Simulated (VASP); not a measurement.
A run of VASP 6.6.1 is set up as follows.

File INCAR:

```
SYSTEM = AlP
PREC = Accurate
ENCUT = 400
EDIFF = 1E-6
ISMEAR = 0
SIGMA = 0.02
LREAL = .FALSE.
LASPH = .TRUE.
NELM = 120
ALGO = Normal
ISIF = 2
LWAVE = .FALSE.
LCHARG = .TRUE.
LDIPOL = .TRUE.
IDIPOL = 3
DIPOL = 0.5 0.5 0.500
GGA = CA
LELF = .TRUE.
LVHAR = .TRUE.
LVACPOTAV = .TRUE.
NBANDS = 11
GGA_COMPAT = .FALSE.
NELMDL = -8
```

Contents of KPOINTS:

```
Automatic mesh
0
G
  9 9 1
  0 0 0
```

POSCAR

```
AlP
1.0
    3.6510000000      0.0000000000      0.0000000000
   -1.8255000000      3.1618587492      0.0000000000
    0.0000000000      0.0000000000     28.0000000000
Al P
1 1
Direct
    0.3333333333      0.6666666667      0.5000000000
    0.6666666667      0.3333333333      0.5000000000
```

Potentials or basis: VASP PAW LDA potentials, release 64 (Al, P).

Command:

```console
$ cat potpaw_LDA.64/Al/POTCAR potpaw_LDA.64/P/POTCAR > POTCAR
$ mpirun -np 1 vasp_std > vasp.out
```

Task: What does it give for the band gap on the k mesh?

Result: 2.68 eV (least direct gap 2.82 eV).

Task: What does it give for the ionisation potential of the upper face?

Result: 5.57 eV.

Cost: the LDA single point behind this (2 atoms in its input) took 86 s on one MPI rank of Intel Xeon 8259CL. The host was shared with other jobs, which can slow a run.
